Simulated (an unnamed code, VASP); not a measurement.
## One calculation of Pt, two programs

```
CELL_PARAMETERS angstrom
0.00000 2.73141 2.73141
2.73141 0.00000 2.73141
2.73141 2.73141 0.00000
ATOMIC_POSITIONS crystal
Pt 0.12500 0.12500 0.12500
Pt 0.87500 0.87500 0.87500
```

Alike in both runs: task relaxation of cell and atoms; functional LDA; k mesh 10 × 10 × 10; occupations fermi-dirac, width 0.1 eV; no spin polarisation.

|  | VASP | unnamed code |
| --- | --- | --- |
| version | VASP 6.6.1 | unnamed code |
| potentials or method | VASP PAW LDA potentials, release 64 (Pt), cutoff 600 eV | plane waves (420 eV) with PAW, scalar-relativistic |
| valence electrons in the cell | 20 | 36 |

|  | VASP | unnamed code | unnamed code less VASP |
| --- | --- | --- | --- |
| relaxed volume (Å³/atom) | 22.54 | 22.54 | -0.001 |
| relaxed cell length with the largest relative difference (Å) | 3.995 | 3.995 | -0.0001 |

LDA's correlation is that of Perdew and Zunger in VASP and of Perdew and Wang (1992) in the unnamed code. VASP's potentials hold 20 valence electrons a cell and the unnamed code's 36, so a difference there can come from the potentials and not from the codes.

Neither program's run includes spin-orbit coupling.
